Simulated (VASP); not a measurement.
Wanted: the native input for a VASP 6.6.1 run.

```yaml
Task: single point
Functional: PBE
Potentials_or_basis: VASP PAW PBE potentials, release 64 (Si, W_sv)
Cutoff: 520 eV
k_mesh: 14 × 14 × 14
Occupations: gaussian, width 0.15 eV
Spin: no spin polarisation
Dipole_correction: no
Further_INCAR_settings: ALGO = Fast; EDIFF = 1e-07; NBANDS = 31
```

The structure of SiW3 lies in POSCAR:

```
SiW3
1.0
   -2.6037661906      2.6428226835      2.6428226835
    2.6037661906     -2.5647096977      2.5647096977
    2.6037661906      2.5647096977     -2.5647096977
Si W
1 3
Direct
    0.0000000000      0.0000000000      0.0000000000
    0.5000000000      0.5000000000      0.0000000000
    0.5000000000      0.0000000000      0.5000000000
    0.0000000000      0.5000000000      0.5000000000
```

This cell differs from its parent crystal: strain +0.0300 x Voigt [0, 0, 0, 1, 0, 0].

The input as run:

INCAR

```
SYSTEM = SiW3
PREC = Accurate
ENCUT = 520
EDIFF = 1E-7
ISMEAR = 0
SIGMA = 0.15
LREAL = .FALSE.
LASPH = .TRUE.
NELM = 60
ALGO = Fast
ISIF = 2
LWAVE = .FALSE.
LCHARG = .FALSE.
GGA = PE
NBANDS = 31
```

KPOINTS

```
regular mesh
0
G
  14 14 14
  0 0 0
```

Potentials or basis: VASP PAW PBE potentials, release 64 (Si, W_sv).

The run is started by

```bash
$ cat potpaw_PBE.64/Si/POTCAR potpaw_PBE.64/W_sv/POTCAR > POTCAR
$ mpirun -np 1 vasp_std > vasp.out
```

Results of the run:

```json
{
 "Pressure": "0.3 GPa",
 "Band gap on the k mesh": "zero (bands 23 and 24 overlap by 1.72 eV)"
}
```

Caveat: the cell differs from its parent crystal (strain +0.0300 x Voigt [0, 0, 0, 1, 0, 0]); spin-orbit coupling is left out, which moves the levels of the heavy elements.

It took 8.6 min on 1 thread of Intel(R) Xeon(R) 6975P-C (Granite Rapids), on a shared host, peak memory 0.77 GiB.
